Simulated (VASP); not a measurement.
The system is Be3Se2O.

```xyz
6
Lattice="5.0954 0.0000 0.0000 -2.5477 4.4127 0.0000 0.0000 0.0000 4.5591" Properties=species:S:1:pos:R:3 pbc="T T T"
Be    1.0974    0.0000    2.2796
Be   -0.5487    0.9503    2.2796
Be    1.9990    3.4624    2.2796
Se    0.0000    2.9418    2.2796
Se    2.5477    1.4709    2.2796
O     0.0000    0.0000    0.0000
```

The cell was generated, and may not be a known phase.

* Program: VASP 6.6.1
* Task: relaxation of cell and atoms
* Functional: PBE
* Potentials or basis: VASP PAW PBE potentials, release 64 (Be, Se, O)
* Cutoff: 600 eV
* k mesh: 3 × 3 × 3
* Occupations: gaussian, width 0.15 eV
* Spin: no spin polarisation

At the start: pressure 7.5 GPa; volume 17.08 Å³/atom.

Task: Where does the relaxation end?

Result: Over 11 steps the energy falls by 958.9 meV/atom and the volume is 13.86 Å³/atom (-18.9 %); space group P-62m (No. 189, to 0.1 Å) before and after.

The path:
```
step  energy change (eV)  largest force (eV/Å)  pressure (GPa)  volume (Å³)
   1              0.0000                1.7494            7.51       102.51
   2             -2.5048                0.7201           -7.56       113.63
   3             -2.9029                0.3294          -11.37       117.86
   4             -5.0194                0.6458          -10.31        99.22
   5             -5.2115                0.8165           -8.67        94.90
   6             -5.2334                0.8454           -7.75        93.09
   7             -5.6409                0.9999            2.76        81.28
   8             -5.6429                0.9932            1.99        81.91
   9             -5.7492                0.0671            1.13        81.90
  10             -5.7498                0.0138            1.08        81.90
  11             -5.7536                0.0057           -0.26        83.17
```

Final structure:
```
Be Se O
1.0
     5.58768    0.00000    0.00000
    -2.79384    4.83907    0.00000
     0.00000    0.00000    3.07603
Be Se O
3 2 1
Direct
  0.23378 0.00000 0.50000
  0.00000 0.23378 0.50000
  0.76622 0.76622 0.50000
  0.33333 0.66667 0.50000
  0.66667 0.33333 0.50000
  0.00000 0.00000 0.00000
```

Caveat: the k points lie up to 0.68 Å⁻¹ apart in the final cell; the volume moved by over 15 % at a fixed basis, so the end points are rough.

Run time: the PBE cell relaxation behind this (6 atoms in its input) needed 3 min of wall time on one MPI rank of Intel Xeon (Emerald Rapids). The command was `mpirun -np 1 vasp_std > vasp.out`. The host was shared with other jobs, which can slow a run.
